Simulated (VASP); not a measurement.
Write the native input for VASP 6.6.1 that does the following.

```
Task                            : G0W0 quasiparticle levels
Functional                      : PBE
Potentials or basis             : VASP PAW PBE potentials, release 64 (P_GW, Sb_d_GW, B_GW)
Cutoff                          : 500 eV
k mesh                          : 4 × 4 × 4
Occupations                     : gaussian, width 0.01 eV
Spin                            : no spin polarisation
Dipole correction               : no
GW scheme                       : G0W0
GW iterations                   : 1
Cutoff of the response function : 140
Frequency points                : 96
Empty bands                     : 222
Further INCAR settings          : ALGO = EVGW0; EDIFF = 1e-08; NBANDS = 235
```

B2SbP:

```xyz
4
Lattice="1.7341 1.0012 5.6871 -1.7341 1.0012 5.6871 0.0000 -2.0023 5.6871" Properties=species:S:1:pos:R:3 pbc="T T T"
P     0.0000    0.0000    0.0379
Sb    0.0000    0.0000    8.5155
B     0.0000    0.0000   10.8026
B     0.0000    0.0000    1.9705
```

The input as run:

POSCAR

```
B2SbP
1.0
    1.7340726544      1.0011673138      5.6870624058
   -1.7340726544      1.0011673138      5.6870624058
    0.0000000000     -2.0023346276      5.6870624058
P Sb B
1 1 2
Direct
    0.0022211912      0.0022211912      0.0022211912
    0.4991154555      0.4991154555      0.4991154555
    0.6331683192      0.6331683192      0.6331683192
    0.1154950342      0.1154950342      0.1154950342
```

INCAR.step1

```
PREC = Accurate ; ENCUT = 500
EDIFF = 1E-8 ; ISMEAR = 0
SIGMA = 0.01 ; LREAL = False
LASPH = True ; NELM = 100
ALGO = Normal ; LWAVE = True
LCHARG = False ; GGA = PE
```

INCAR.step2

```
PREC = Accurate ; ENCUT = 500
EDIFF = 1E-8 ; ISMEAR = 0
SIGMA = 0.01 ; LREAL = False
LASPH = True ; NELM = 1
ALGO = Exact ; LWAVE = True
LCHARG = False ; GGA = PE
NBANDS = 235 ; LOPTICS = True
ISTART = 1
```

INCAR.step3

```
PREC = Accurate ; ENCUT = 500
EDIFF = 1E-8 ; ISMEAR = 0
SIGMA = 0.01 ; LREAL = False
LASPH = True ; ALGO = EVGW0
LWAVE = False ; LCHARG = False
GGA = PE ; NELMGW = 1
NBANDS = 235 ; ENCUTGW = 140.0
NOMEGA = 96 ; PRECFOCK = Fast
ISTART = 1 ; NBANDSGW = 21
OMEGAMAX = 20
```

KPOINTS

```
regular mesh
0
Gamma
  4 4 4
```

Potentials or basis: VASP PAW PBE potentials, release 64 (P_GW, Sb_d_GW, B_GW).

The run is started by

```bash
$ cat potpaw_PBE.64/P_GW/POTCAR potpaw_PBE.64/Sb_d_GW/POTCAR potpaw_PBE.64/B_GW/POTCAR > POTCAR
$ cp INCAR.step1 INCAR
$ mpirun -np 1 vasp_std > vasp.out
$ cp INCAR.step2 INCAR
$ mpirun -np 1 vasp_std > vasp.out
$ cp INCAR.step3 INCAR
$ mpirun -np 1 vasp_std > vasp.out
```

It gave:

| Property | Result |
| --- | --- |
| Quasiparticle gap | 0.91 eV |
| Least direct quasiparticle gap | 2.15 eV |
| Band gap of the starting levels on the mesh | 0.47 eV |
| Least direct gap of the starting levels on the mesh | 1.53 eV |

Caveat: the k points lie up to 0.53 Å⁻¹ apart; bands, screening cutoff and mesh are small and nothing is extrapolated, so the quasiparticle values aren't converged; spin-orbit coupling is left out, which moves the levels of the heavy elements.

Wall time 18 min on 1 thread of Intel(R) Xeon(R) 6975P-C (Granite Rapids), with other jobs on the host, peak memory 0.88 GiB.
